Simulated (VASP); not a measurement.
# S (Fd-3m) in VASP: settings compared

Aim: see how the results for S move with the level of theory and the settings. Levels: LDA, PBEsol, PBE. Tasks: single point.

Everything below comes from runs of VASP 6.6.1. Logs are shortened: lines on timing, memory, paths and dates and some standing lists are left out, and cuts for length are marked.

## 1. The cell of the first run

Symmetry: Fd-3m, No. 227, cubic system. The conventional cell has a = 5.792 Å, b = 5.792 Å, c = 5.792 Å, α = 90.00°, β = 90.00°, γ = 90.00°. S (site symmetry -43m) has 4 S at 2.51 Å within 3.3 Å.

This isn't the form of S at room conditions, which is orthorhombic, of S8 rings.

## 2. Single point, LDA

File INCAR:

```
PREC = Accurate ; ENCUT = 520
EDIFF = 1E-7 ; ISMEAR = -1
SIGMA = 0.05 ; LREAL = False
LASPH = True ; NELM = 60
ALGO = Normal ; ISIF = 2
LWAVE = False ; LCHARG = False
NBANDS = 13
```

File KPOINTS:

```
Automatic mesh
0
Gamma
  12 12 12
```

File POSCAR:

```
S
1.0
    0.0000000000      2.8960981135      2.8960981135
    2.8960981135      0.0000000000      2.8960981135
    2.8960981135      2.8960981135      0.0000000000
S
2
Direct
    0.0000000000      0.0000000000      0.0000000000
    0.2500000000      0.2500000000      0.2500000000
```

Potentials or basis: VASP PAW LDA potentials, release 64 (S).

Command:

```bash
cat potpaw_LDA.64/S/POTCAR > POTCAR
mpirun -np 1 vasp_std > vasp.out
```

OUTCAR:

```text
PREC = Accurate
   ENCUT = 520
   EDIFF = 1E-7
   ISMEAR = -1
   LREAL = False
   LASPH = True
   NELM = 60
   ISIF = 2

 ion  position               nearest neighbor table
   1  0.000  0.000  0.000-   2 2.51   2 2.51   2 2.51   2 2.51
   2  0.250  0.250  0.250-   1 2.51   1 2.51   1 2.51   1 2.51

  LATTYP: Found a face centered cubic cell.
 ALAT       =     5.7921962270

  Lattice vectors:

 A1 = (   0.0000000000,   2.8960981135,   2.8960981135)
 A2 = (   2.8960981135,   0.0000000000,   2.8960981135)
 A3 = (   2.8960981135,   2.8960981135,   0.0000000000)

Analysis of symmetry for initial positions (statically):
=====================================================================
 Subroutine PRICEL returns:
 Original cell was already a primitive cell.

 Routine SETGRP: Setting up the symmetry group for a
 face centered cubic supercell.

 Subroutine GETGRP returns: Found 48 space group operations
 (whereof 24 operations were pure point group operations)
 out of a pool of 48 trial point group operations.

The static configuration has the point symmetry T_d .
 The point group associated with its full space group is O_h .

Analysis of symmetry for dynamics (positions and initial velocities):
=====================================================================
 Subroutine PRICEL returns:
 Original cell was already a primitive cell.

 Routine SETGRP: Setting up the symmetry group for a
 face centered cubic supercell.

 Subroutine GETGRP returns: Found 48 space group operations
 (whereof 24 operations were pure point group operations)
 out of a pool of 48 trial point group operations.

The dynamic configuration has the point symmetry T_d .
 The point group associated with its full space group is O_h .

 Subroutine INISYM returns: Found 48 space group operations
 (whereof 24 operations are pure point group operations),
 and found     1 'primitive' translations

----------------------------------------------------------------------------------------

                                     Primitive cell

  volume of cell :      48.5814

  direct lattice vectors                    reciprocal lattice vectors
     0.000000000  2.896098113  2.896098113    -0.172646085  0.172646085  0.172646085
     2.896098113  0.000000000  2.896098113     0.172646085 -0.172646085  0.172646085
     2.896098113  2.896098113  0.000000000     0.172646085  0.172646085 -0.172646085

  length of vectors
     4.095701230  4.095701230  4.095701230     0.299031790  0.299031790  0.299031790

  position of ions in fractional coordinates (direct lattice)
     0.000000000  0.000000000  0.000000000
     0.250000000  0.250000000  0.250000000

  ion indices of the primitive-cell ions
   primitive index   ion index
                 1           1
                 2           2

----------------------------------------------------------------------------------------

 KPOINTS: Automatic mesh

Automatic generation of k-mesh.
 Grid dimensions read from file:
 generate k-points for:   12   12   12

 Generating k-lattice:

  Cartesian coordinates                     Fractional coordinates (reciprocal lattice)
    -0.014387174  0.014387174  0.014387174     0.083333333  0.000000000  0.000000000
     0.014387174 -0.014387174  0.014387174     0.000000000  0.083333333  0.000000000
     0.014387174  0.014387174 -0.014387174     0.000000000  0.000000000  0.083333333

  Length of vectors
     0.024919316  0.024919316  0.024919316

  Shift w.r.t. Gamma in fractional coordinates (k-lattice)
     0.000000000  0.000000000  0.000000000

 Subroutine IBZKPT returns following result:
 ===========================================

 Found     72 irreducible k-points:

 Following reciprocal coordinates:
            Coordinates               Weight
  0.000000  0.000000  0.000000      1.000000
  0.083333  0.000000  0.000000      8.000000
  0.166667  0.000000  0.000000      8.000000
  0.250000  0.000000  0.000000      8.000000
  0.333333  0.000000  0.000000      8.000000
  0.416667  0.000000  0.000000      8.000000
[... 16 lines left out ...]
  0.500000  0.166667  0.000000     24.000000
 -0.416667  0.166667  0.000000     24.000000
 [... further k-points ...]
   k-points           NKPTS =     72   k-points in BZ     NKDIM =     72   number of bands    NBANDS=     13
   number of dos      NEDOS =    301   number of ions     NIONS =      2
   total plane-waves  NPLWV =  27000
   dimension x,y,z NGX =    30 NGY =   30 NGZ =   30
   dimension x,y,z NGXF=    60 NGYF=   60 NGZF=   60
   ions per type =               2
   NGX,Y,Z   is equivalent  to a cutoff of  12.18, 12.18, 12.18 a.u.
   NGXF,Y,Z  is equivalent  to a cutoff of  24.35, 24.35, 24.35 a.u.
 SYSTEM =  unknown system
   PREC   = accura    normal or accurate (medium, high low for compatibility)
   ISTART =      0    job   : 0-new  1-cont  2-samecut
   ICHARG =      2    charge: 1-file 2-atom 10-const
   ISPIN  =      1    spin polarized calculation?
   LNONCOLLINEAR =      F non collinear calculations
   LSORBIT =      F    spin-orbit coupling
   LASPH  =      T    aspherical Exc in radial PAW
   ENCUT  =  520.0 eV  38.22 Ry    6.18 a.u.   7.62  7.62  7.62*2*pi/ulx,y,z
   NELM   =     60;   NELMIN=  2; NELMDL= -5     # of ELM steps
   EDIFF  = 0.1E-06   stopping-criterion for ELM
   LREAL  =      F    real-space projection
   EDIFFG = 0.1E-05   stopping-criterion for IOM
   NSW    =      0    number of steps for IOM
   IBRION =     -1    ionic relax: 0-MD 1-quasi-New 2-CG
   NFREE  =      0    steps in history (QN), initial steepest desc. (CG)
   ISIF   =      2    stress and relaxation
   ISYM   =      2    0-nonsym 1-usesym 2-fastsym
   POTIM  = 0.5000    time-step for ionic-motion
   TEBEG  =    0.0;   TEEND  =   0.0 temperature during run
   PSTRESS=    0.0 pullay stress
   NELECT =      12.0000    total number of electrons
   NUPDOWN=      -1.0000    fix difference up-down
   EMIN   =  10.00;   EMAX   =-10.00  energy-range for DOS
   EFERMI =   0.00;   METHOD = LEGACY
   ISMEAR =    -1;   SIGMA  =   0.05  broadening in eV -4-tet -1-fermi 0-gaus
   EFERMI_NEDOS =   21; number of points for ismear=-14 and -15
   IALGO  =     38    algorithm
   IMIX   =      4    mixing-type and parameters
     AMIX     =   0.40;   BMIX     =  1.00
     AMIX_MAG =   1.60;   BMIX_MAG =  1.00
  volume/ion in A,a.u.               =      24.29       163.92
  Fermi-wavevector in a.u.,A,eV,Ry     =   1.027177  1.941083 14.355408  1.055093
  Thomas-Fermi vector in A             =   2.161108
   LORBIT       =      0    0 simple, 1 ext, 2 COOP (PROOUT), +10 PAW based schemes
   GGA     = CA    functional components
   LHFCALC =     F    Hartree Fock is set to
   AEXX    =    0.0000 exact exchange contribution
   IVDW    =     0    specifies the selected vdW correction
   LEPSILON=     F    determine dielectric tensor
   LRPA    =     F    only Hartree local field effects (RPA)
 non-spin polarized calculation
  energy-cutoff  :      520.00
  volume of cell :       48.58
 maximum number of plane-waves:      1323
   NGX = 15   NGY = 15   NGZ = 15

 number of electron      11.9999997 magnetization

 Free energy of the ion-electron system (eV)
  ---------------------------------------------------
  ext. energy  EPLUGINS =         0.00000000
  ---------------------------------------------------
  free energy    TOTEN  =        -7.49664917 eV

  energy without entropy =       -7.47994483  energy(sigma->0) =       -7.48829700

 E-fermi :   3.2384     XC(G=0):  -9.0846

 val. band max:        3.2199644772   @ k =   0.1667   0.1667   0.0000
 cond. band min:       3.2431401501   @ k =  -0.3333   0.3333   0.0000
 fundamental gap:      0.0231756729
 Fermi energy:         3.2384045952

 k-point     1 :       0.0000    0.0000    0.0000
  band No.  band energies     occupation
      1     -12.3928      2.00000
      2      -5.7493      2.00000
      3      -0.5479      2.00000
      4      -0.5479      2.00000
      5      -0.5479      2.00000
      6       2.3308      2.00000
      7       2.3308      2.00000
      8       2.3308      2.00000
      9       8.4379      0.00000
     10      11.0670      0.00000
     11      11.0670      0.00000
     12      13.6103      0.00000
     13      13.6103      0.00000

 k-point     2 :       0.0833    0.0000    0.0000
  band No.  band energies     occupation
      1     -12.3361      2.00000
      2      -5.9342      2.00000
      3      -0.6190      2.00000
      4      -0.6190      2.00000
      5      -0.5353      2.00000
      6       2.4359      2.00000
      7       2.4366      2.00000
      8       2.4366      2.00000
      9       8.6711      0.00000
     10      10.8769      0.00000
     11      10.8769      0.00000
     12      13.4217      0.00000
     13      14.0251      0.00000

 k-point     3 :       0.1667    0.0000    0.0000
  band No.  band energies     occupation
      1     -12.1703      2.00000
      2      -6.4175      2.00000
      3      -0.7910      2.00000
      4      -0.7910      2.00000
      5      -0.5640      2.00000
      6       2.6988      1.99996
      7       2.6988      1.99996
      8       2.8016      1.99968
      9       9.2470      0.00000
     10      10.5899      0.00000
     11      10.5899      0.00000
     12      13.1050      0.00000
     13      14.9421      0.00000
[... 305 lines left out ...]
 k-point    23 :       0.5000    0.1667    0.0000
  band No.  band energies     occupation
      1     -11.0074      2.00000
      2      -8.5980      2.00000
      3      -2.2562      2.00000
      4      -1.5713      2.00000
      5       0.3348      2.00000
      6       3.1127      1.85014
      7       4.0120      0.00000
      8       4.9025      0.00000
      9       9.5740      0.00000
     10      10.5284      0.00000
     11      11.8344      0.00000
     12      13.0152      0.00000
     13      13.6060      0.00000

 k-point    24 :      -0.4167    0.1667    0.0000
  band No.  band energies     occupation
      1     -10.9650      2.00000
      2      -8.6577      2.00000
      3      -2.3474      2.00000
      4      -1.4854      2.00000
      5       0.2806      2.00000
      6       3.3618      0.15629
      7       3.8736      0.00001
      8       4.9446      0.00000
      9       9.4767      0.00000
     10      11.0061      0.00000
     11      11.0251      0.00000
     12      13.0066      0.00000
     13      14.4620      0.00000

 [... further k-points ...]

------------------------ aborting loop because EDIFF is reached ----------------------------------------

  FORCE on cell =-STRESS in cart. coord.  units (eV):
  Direction    XX          YY          ZZ          XY          YZ          ZX
  --------------------------------------------------------------------------------------
  -------------------------------------------------------------------------------------
  Total       -1.1347299     -1.1347299     -1.1347299      0.0000000      0.0000000      0.0000000
  in kB      -37.4225405    -37.4225405    -37.4225405      0.0000000      0.0000000      0.0000000
  external PRESSURE =     -37.4225405 kB  Pullay stress =       0.0000000 kB

 VOLUME and BASIS-vectors are now :
 -----------------------------------------------------------------------------
  energy-cutoff  :      520.00
  volume of cell :       48.58
      direct lattice vectors                 reciprocal lattice vectors
     0.000000000  2.896098113  2.896098113    -0.172646085  0.172646085  0.172646085
     2.896098113  0.000000000  2.896098113     0.172646085 -0.172646085  0.172646085
     2.896098113  2.896098113  0.000000000     0.172646085  0.172646085 -0.172646085

 POSITION                                       TOTAL-FORCE (eV/Angst)
 -----------------------------------------------------------------------------------
      0.00000      0.00000      0.00000         0.000000     -0.000000     -0.000000
      1.44805      1.44805      1.44805        -0.000000      0.000000      0.000000
 -----------------------------------------------------------------------------------
    total drift:                                0.000000     -0.000000      0.000000

  FREE ENERGIE OF THE ION-ELECTRON SYSTEM (eV)
  ---------------------------------------------------
  free  energy   TOTEN  =        -7.4966491742 eV

  energy  without entropy=       -7.4799448296  energy(sigma->0) =       -7.48829700
```

It took 52 s on 1 thread of AMD EPYC 7R13, shared host; peak memory 0.13 GiB.

What came out:

```yaml
Free_energy: -7.4966 eV
Pressure: -3.7 GPa
Band_gap_on_the_k_mesh: zero (bands 6 and 7 overlap by 1.14 eV)
```

Caveat: the cell stands under tension.

## 3. Single point, PBEsol

File INCAR:

```
PREC     = Accurate       # precision mode
ENCUT    = 520            # plane-wave cutoff, eV
EDIFF    = 1E-7           # SCF threshold, eV
ISMEAR   = -1             # smearing method
SIGMA    = 0.05           # smearing width, eV
LREAL    = F              # projectors in reciprocal space
LASPH    = T              # aspherical terms in the spheres
NELM     = 80             # most SCF steps
ALGO     = Normal         # electronic algorithm
ISIF     = 2              # what is computed and relaxed
LWAVE    = F              # write WAVECAR
LCHARG   = F              # write CHGCAR
GGA      = PS             # functional
NBANDS   = 13             # bands
```

File KPOINTS:

```
regular mesh
0
Gamma
  12 12 12
```

POSCAR is that of step 2.

Potentials or basis: VASP PAW PBE potentials, release 64 (S).

Command:

```bash
cat potpaw_PBE.64/S/POTCAR > POTCAR
mpirun -np 1 vasp_std > vasp.out
```

OUTCAR:

```text
PREC = Accurate
   ENCUT = 520
   EDIFF = 1E-7
   ISMEAR = -1
   LREAL = F
   LASPH = T
   NELM = 80
   ISIF = 2
   GGA = PS

 ion  position               nearest neighbor table
   1  0.000  0.000  0.000-   2 2.51   2 2.51   2 2.51   2 2.51
   2  0.250  0.250  0.250-   1 2.51   1 2.51   1 2.51   1 2.51

  LATTYP: Found a face centered cubic cell.
 ALAT       =     5.7921962270

  Lattice vectors:

 A1 = (   0.0000000000,   2.8960981135,   2.8960981135)
 A2 = (   2.8960981135,   0.0000000000,   2.8960981135)
 A3 = (   2.8960981135,   2.8960981135,   0.0000000000)

Analysis of symmetry for initial positions (statically):
=====================================================================
 Subroutine PRICEL returns:
 Original cell was already a primitive cell.

 Routine SETGRP: Setting up the symmetry group for a
 face centered cubic supercell.

 Subroutine GETGRP returns: Found 48 space group operations
 (whereof 24 operations were pure point group operations)
 out of a pool of 48 trial point group operations.

The static configuration has the point symmetry T_d .
 The point group associated with its full space group is O_h .
[... 174 lines left out ...]
      5      -0.4675      2.00000
      6       2.4327      2.00000
      7       2.4327      2.00000
      8       2.4327      2.00000
      9       8.7001      0.00000
     10      11.1792      0.00000
     11      11.1792      0.00000
     12      13.7890      0.00000
     13      13.7890      0.00000
[... 354 lines left out ...]
  band No.  band energies     occupation
      1     -10.9266      2.00000
      2      -8.6124      2.00000
      3      -2.2557      2.00000
      4      -1.4049      2.00000
      5       0.3787      2.00000
      6       3.4734      0.14885
      7       3.9826      0.00001
      8       5.0667      0.00000
      9       9.6699      0.00000
     10      11.1527      0.00000
     11      11.2313      0.00000
     12      13.2044      0.00000
     13      14.5877      0.00000

 [... further k-points ...]

------------------------ aborting loop because EDIFF is reached ----------------------------------------

  FORCE on cell =-STRESS in cart. coord.  units (eV):
  Direction    XX          YY          ZZ          XY          YZ          ZX
  --------------------------------------------------------------------------------------
  -------------------------------------------------------------------------------------
  Total       -0.7604591     -0.7604591     -0.7604591      0.0000000     -0.0000000      0.0000000
  in kB      -25.0793713    -25.0793713    -25.0793713      0.0000000     -0.0000000      0.0000000
  external PRESSURE =     -25.0793713 kB  Pullay stress =       0.0000000 kB

 VOLUME and BASIS-vectors are now :
 -----------------------------------------------------------------------------
  energy-cutoff  :      520.00
  volume of cell :       48.58
      direct lattice vectors                 reciprocal lattice vectors
     0.000000000  2.896098113  2.896098113    -0.172646085  0.172646085  0.172646085
     2.896098113  0.000000000  2.896098113     0.172646085 -0.172646085  0.172646085
     2.896098113  2.896098113  0.000000000     0.172646085  0.172646085 -0.172646085

 POSITION                                       TOTAL-FORCE (eV/Angst)
 -----------------------------------------------------------------------------------
      0.00000      0.00000      0.00000         0.000000      0.000000      0.000000
      1.44805      1.44805      1.44805        -0.000000     -0.000000     -0.000000
 -----------------------------------------------------------------------------------
    total drift:                                0.000000     -0.000000      0.000000

  FREE ENERGIE OF THE ION-ELECTRON SYSTEM (eV)
  ---------------------------------------------------
  free  energy   TOTEN  =        -6.9061803502 eV

  energy  without entropy=       -6.8894182384  energy(sigma->0) =       -6.89779929
```

stdout:

```text
POSCAR found type information on POSCAR S
 POSCAR found :  1 types and       2 ions
 scaLAPACK will be used
 -----------------------------------------------------------------------------
|                                                                             |
|                                                                             |
|     You enforced a specific xc type in the INCAR file but a different       |
|     I HOPE YOU KNOW WHAT YOU ARE DOING!                                     |
|                                                                             |
 -----------------------------------------------------------------------------

 LDA part: xc-table for (Slater+PW92), standard interpolation
 POSCAR, INCAR and KPOINTS ok, starting setup
 FFT: planning ... GRIDC
 FFT: planning ... GRID_SOFT
 FFT: planning ... GRID
 WAVECAR not read
 entering main loop
```

It took 42 s on 1 thread of AMD EPYC 7R13, shared host; peak memory 0.15 GiB.

Results:

```
Free energy            : -6.9062 eV
Pressure               : -2.5 GPa
Band gap on the k mesh : zero (bands 6 and 7 overlap by 1.15 eV)
```

Caveat: the PAW data sets were made with another functional, which shifts forces and pressure a little.

(Part 1 of 2 ends here.)
